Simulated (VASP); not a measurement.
# PbS in VASP: single point with PBE

Aim: the single point of PbS with PBE.

Program: VASP 6.6.1. These are calculated values, not measurements. Logs are shortened: lines on timing, memory, paths and dates and some standing lists are left out, and cuts for length are marked.

### Step 1. The cell of the first run

The cell holds a slab with vacuum, 4 atoms: a = 4.130 Å, b = 4.130 Å, c = 16.194 Å, α = 90.00°, β = 90.00°, γ = 90.79°.

### Step 2. Single point, PBE

INCAR reads:

```
  ALGO = Normal
  EDIFF = 1E-6
  ENCUT = 520
  GGA = PE
  ISIF = 2
  ISMEAR = 0
  LASPH = T
  LCHARG = F
  LREAL = F
  LWAVE = F
  NBANDS = 28
  NELM = 60
  PREC = Accurate
  SIGMA = 0.05
```

KPOINTS reads:

```
k-points
0
Gamma
  16 16 1
```

POSCAR reads:

```
PbS
1.0
    2.9000000000     -2.9405000000      0.0000000000
    2.9000000000      2.9405000000      0.0000000000
    0.0000000000      0.0000000000     16.1938259400
Pb S
2 2
Direct
    0.2500000000      0.7500000000      0.5986124600
    0.7500000000      0.2500000000      0.4013875400
    0.7500000000      0.2500000000      0.5712948300
    0.2500000000      0.7500000000      0.4287051700
```

Potentials or basis: VASP PAW PBE potentials, release 64 (Pb_d, S).

The run is started by

```bash
cat potpaw_PBE.64/Pb_d/POTCAR potpaw_PBE.64/S/POTCAR > POTCAR
mpirun -np 1 vasp_std > vasp.out
```

OUTCAR:

```text
EDIFF = 1E-6
   ENCUT = 520
   GGA = PE
   ISIF = 2
   ISMEAR = 0
   LASPH = T
   LREAL = F
   NELM = 60
   PREC = Accurate

 ion  position               nearest neighbor table
   1  0.250  0.750  0.599-   4 2.75   3 2.93   3 2.93   3 2.97   3 2.97
   2  0.750  0.250  0.401-   3 2.75   4 2.93   4 2.93   4 2.97   4 2.97
   3  0.750  0.250  0.571-   2 2.75   1 2.93   1 2.93   1 2.97   1 2.97
   4  0.250  0.750  0.429-   1 2.75   2 2.93   2 2.93   2 2.97   2 2.97

  LATTYP: Found a base centered orthorhombic cell.
 ALAT       =     5.8000000000
 B/A-ratio  =     1.0139655172
 C/A-ratio  =     2.7920389552

  Lattice vectors:

 A1 = (   2.9000000000,  -2.9405000000,   0.0000000000)
 A2 = (   2.9000000000,   2.9405000000,   0.0000000000)
 A3 = (   0.0000000000,   0.0000000000,  16.1938259400)

Analysis of symmetry for initial positions (statically):
=====================================================================
 Subroutine PRICEL returns:
 Original cell was already a primitive cell.

 Routine SETGRP: Setting up the symmetry group for a
 base centered orthorhombic supercell.

 Subroutine GETGRP returns: Found  8 space group operations
 (whereof  4 operations were pure point group operations)
 out of a pool of  8 trial point group operations.

The static configuration has the point symmetry C_2h.
 The point group associated with its full space group is D_2h.

Analysis of symmetry for dynamics (positions and initial velocities):
=====================================================================
 Subroutine PRICEL returns:
 Original cell was already a primitive cell.

 Routine SETGRP: Setting up the symmetry group for a
 base centered orthorhombic supercell.

 Subroutine GETGRP returns: Found  8 space group operations
 (whereof  4 operations were pure point group operations)
 out of a pool of  8 trial point group operations.

The dynamic configuration has the point symmetry C_2h.
 The point group associated with its full space group is D_2h.

 Subroutine INISYM returns: Found  8 space group operations
 (whereof  4 operations are pure point group operations),
 and found     1 'primitive' translations

----------------------------------------------------------------------------------------

                                     Primitive cell

  volume of cell :     276.1841

  direct lattice vectors                    reciprocal lattice vectors
     2.900000000 -2.940500000  0.000000000     0.172413793 -0.170039109  0.000000000
     2.900000000  2.940500000  0.000000000     0.172413793  0.170039109  0.000000000
     0.000000000  0.000000000 16.193825940     0.000000000  0.000000000  0.061751930

  length of vectors
     4.129956447  4.129956447 16.193825940     0.242156591  0.242156591  0.061751930

  position of ions in fractional coordinates (direct lattice)
     0.250000000  0.750000000  0.598612460
     0.750000000  0.250000000  0.401387540
     0.750000000  0.250000000  0.571294830
     0.250000000  0.750000000  0.428705170

  ion indices of the primitive-cell ions
   primitive index   ion index
                 1           1
                 2           2
                 3           3
                 4           4

----------------------------------------------------------------------------------------

 KPOINTS: k-points

Automatic generation of k-mesh.
 Grid dimensions read from file:
 generate k-points for:   16   16    1

 Generating k-lattice:

  Cartesian coordinates                     Fractional coordinates (reciprocal lattice)
     0.010775862 -0.010627444  0.000000000     0.062500000  0.000000000  0.000000000
     0.010775862  0.010627444  0.000000000     0.000000000  0.062500000  0.000000000
     0.000000000  0.000000000  0.061751930     0.000000000  0.000000000  1.000000000

  Length of vectors
     0.015134787  0.015134787  0.061751930

  Shift w.r.t. Gamma in fractional coordinates (k-lattice)
     0.000000000  0.000000000  0.000000000

 Subroutine IBZKPT returns following result:
 ===========================================

 Found     73 irreducible k-points:

 Following reciprocal coordinates:
            Coordinates               Weight
  0.000000  0.000000  0.000000      1.000000
  0.062500  0.000000  0.000000      4.000000
  0.125000  0.000000  0.000000      4.000000
  0.187500  0.000000  0.000000      4.000000
  0.250000  0.000000  0.000000      4.000000
  0.312500  0.000000  0.000000      4.000000
[... 16 lines left out ...]
 -0.125000  0.062500  0.000000      4.000000
 -0.062500  0.062500  0.000000      2.000000
 [... further k-points ...]
   k-points           NKPTS =     73   k-points in BZ     NKDIM =     73   number of bands    NBANDS=     28
   number of dos      NEDOS =    301   number of ions     NIONS =      4
   total plane-waves  NPLWV = 122880
   dimension x,y,z NGX =    32 NGY =   32 NGZ =  120
   dimension x,y,z NGXF=    64 NGYF=   64 NGZF=  240
   ions per type =               2   2
   NGX,Y,Z   is equivalent  to a cutoff of  12.88, 12.88, 12.32 a.u.
   NGXF,Y,Z  is equivalent  to a cutoff of  25.76, 25.76, 24.64 a.u.
 SYSTEM =  unknown system
   PREC   = accura    normal or accurate (medium, high low for compatibility)
   ISTART =      0    job   : 0-new  1-cont  2-samecut
   ICHARG =      2    charge: 1-file 2-atom 10-const
   ISPIN  =      1    spin polarized calculation?
   LNONCOLLINEAR =      F non collinear calculations
   LSORBIT =      F    spin-orbit coupling
   LASPH  =      T    aspherical Exc in radial PAW
   ENCUT  =  520.0 eV  38.22 Ry    6.18 a.u.   7.68  7.68 30.11*2*pi/ulx,y,z
   NELM   =     60;   NELMIN=  2; NELMDL= -5     # of ELM steps
   EDIFF  = 0.1E-05   stopping-criterion for ELM
   LREAL  =      F    real-space projection
   EDIFFG = 0.1E-04   stopping-criterion for IOM
   NSW    =      0    number of steps for IOM
   IBRION =     -1    ionic relax: 0-MD 1-quasi-New 2-CG
   NFREE  =      0    steps in history (QN), initial steepest desc. (CG)
   ISIF   =      2    stress and relaxation
   ISYM   =      2    0-nonsym 1-usesym 2-fastsym
   POTIM  = 0.5000    time-step for ionic-motion
   TEBEG  =    0.0;   TEEND  =   0.0 temperature during run
   PSTRESS=    0.0 pullay stress
   NELECT =      40.0000    total number of electrons
   NUPDOWN=      -1.0000    fix difference up-down
   EMIN   =  10.00;   EMAX   =-10.00  energy-range for DOS
   EFERMI =   0.00;   METHOD = LEGACY
   ISMEAR =     0;   SIGMA  =   0.05  broadening in eV -4-tet -1-fermi 0-gaus
   EFERMI_NEDOS =   21; number of points for ismear=-14 and -15
   IALGO  =     38    algorithm
   IMIX   =      4    mixing-type and parameters
     AMIX     =   0.40;   BMIX     =  1.00
     AMIX_MAG =   1.60;   BMIX_MAG =  1.00
  volume/ion in A,a.u.               =      69.05       465.95
  Fermi-wavevector in a.u.,A,eV,Ry     =   0.859730  1.624654 10.056545  0.739135
  Thomas-Fermi vector in A             =   1.977128
   LORBIT       =      0    0 simple, 1 ext, 2 COOP (PROOUT), +10 PAW based schemes
   GGA     = PE    functional components
   LHFCALC =     F    Hartree Fock is set to
   AEXX    =    0.0000 exact exchange contribution
   IVDW    =     0    specifies the selected vdW correction
   LEPSILON=     F    determine dielectric tensor
   LRPA    =     F    only Hartree local field effects (RPA)
 non-spin polarized calculation
 Gauss-broadening in eV      SIGMA  =   0.05
  energy-cutoff  :      520.00
  volume of cell :      276.18
 maximum number of plane-waves:      7462
   NGX = 15   NGY = 15   NGZ = 61

 number of electron      39.9999994 magnetization

 Free energy of the ion-electron system (eV)
  ---------------------------------------------------
  ext. energy  EPLUGINS =         0.00000000
  ---------------------------------------------------
  free energy    TOTEN  =       -17.18352302 eV

  energy without entropy =      -17.18352302  energy(sigma->0) =      -17.18352302

 E-fermi :  -0.3517     XC(G=0):  -4.3422

 val. band max:       -0.6013027916   @ k =   0.3750   0.0000   0.0000
 cond. band min:       0.6912429492   @ k =   0.0000   0.0000   0.0000
 fundamental gap:      1.2925457408
 Fermi energy:        -0.3516766728

 k-point     1 :       0.0000    0.0000    0.0000
  band No.  band energies     occupation
      1     -16.9529      2.00000
      2     -16.8734      2.00000
      3     -16.8671      2.00000
      4     -16.8648      2.00000
      5     -16.8329      2.00000
      6     -16.8279      2.00000
[... 20 lines left out ...]
     27       4.8295      0.00000
     28       5.6967      0.00000

 k-point     2 :       0.0625    0.0000    0.0000
  band No.  band energies     occupation
      1     -16.9509      2.00000
      2     -16.8719      2.00000
      3     -16.8668      2.00000
      4     -16.8631      2.00000
      5     -16.8331      2.00000
      6     -16.8281      2.00000
[... 20 lines left out ...]
     27       4.6288      0.00000
     28       5.5982      0.00000

 k-point     3 :       0.1250    0.0000    0.0000
  band No.  band energies     occupation
      1     -16.9450      2.00000
      2     -16.8674      2.00000
      3     -16.8669      2.00000
      4     -16.8574      2.00000
      5     -16.8337      2.00000
      6     -16.8289      2.00000
[... 20 lines left out ...]
     27       4.3870      0.00000
     28       5.3519      0.00000

 k-point     4 :       0.1875    0.0000    0.0000
  band No.  band energies     occupation
      1     -16.9364      2.00000
      2     -16.8676      2.00000
      3     -16.8607      2.00000
      4     -16.8492      2.00000
      5     -16.8348      2.00000
      6     -16.8305      2.00000
[... 578 lines left out ...]
     27       4.4610      0.00000
     28       4.7606      0.00000

 k-point    23 :      -0.1250    0.0625    0.0000
  band No.  band energies     occupation
      1     -16.9435      2.00000
      2     -16.8659      2.00000
      3     -16.8657      2.00000
      4     -16.8568      2.00000
      5     -16.8334      2.00000
      6     -16.8295      2.00000
[... 20 lines left out ...]
     27       4.4170      0.00000
     28       4.8196      0.00000

 k-point    24 :      -0.0625    0.0625    0.0000
  band No.  band energies     occupation
      1     -16.9490      2.00000
      2     -16.8703      2.00000
      3     -16.8660      2.00000
      4     -16.8619      2.00000
      5     -16.8330      2.00000
      6     -16.8286      2.00000
[... 20 lines left out ...]
     27       4.6306      0.00000
     28       5.1812      0.00000

 [... further k-points ...]
[... 5 lines left out ...]
  --------------------------------------------------------------------------------------
  -------------------------------------------------------------------------------------
  Total        1.7415604      0.6312166     -1.5062717      0.0000000      0.0000000      0.0000000
  in kB       10.1030032      3.6617640     -8.7380644      0.0000000      0.0000000      0.0000000
  external PRESSURE =       1.6755676 kB  Pullay stress =       0.0000000 kB

 VOLUME and BASIS-vectors are now :
 -----------------------------------------------------------------------------
  energy-cutoff  :      520.00
  volume of cell :      276.18
      direct lattice vectors                 reciprocal lattice vectors
     2.900000000 -2.940500000  0.000000000     0.172413793 -0.170039109  0.000000000
     2.900000000  2.940500000  0.000000000     0.172413793  0.170039109  0.000000000
     0.000000000  0.000000000 16.193825940     0.000000000  0.000000000  0.061751930

 POSITION                                       TOTAL-FORCE (eV/Angst)
 -----------------------------------------------------------------------------------
      2.90000      1.47025      9.69383        -0.000000      0.000000     -0.410596
      2.90000     -1.47025      6.50000        -0.000000      0.000000      0.410596
      2.90000     -1.47025      9.25145         0.000000      0.000000     -0.064594
      2.90000      1.47025      6.94238         0.000000      0.000000      0.064594
 -----------------------------------------------------------------------------------
    total drift:                               -0.000000     -0.000000      0.000000

  FREE ENERGIE OF THE ION-ELECTRON SYSTEM (eV)
  ---------------------------------------------------
  free  energy   TOTEN  =       -17.1835230162 eV

  energy  without entropy=      -17.1835230162  energy(sigma->0) =      -17.18352302
```

Wall time 11 min (1 thread of Intel Xeon (Emerald Rapids), shared host); peak memory 0.66 GiB.

What came out:

```
Free energy            : -17.1835 eV
Largest force          : 0.411 eV/Å
Band gap on the k mesh : 1.29 eV (least direct gap 1.31 eV)
```

Forces on the atoms (eV/Å):
```
Pb   0.000  0.000 -0.411
Pb   0.000  0.000  0.411
S    0.000  0.000 -0.065
S    0.000  0.000  0.065
```

Caveat: there is no dipole correction, which matters where the two faces differ; spin-orbit coupling is left out, which moves the levels of the heavy elements.
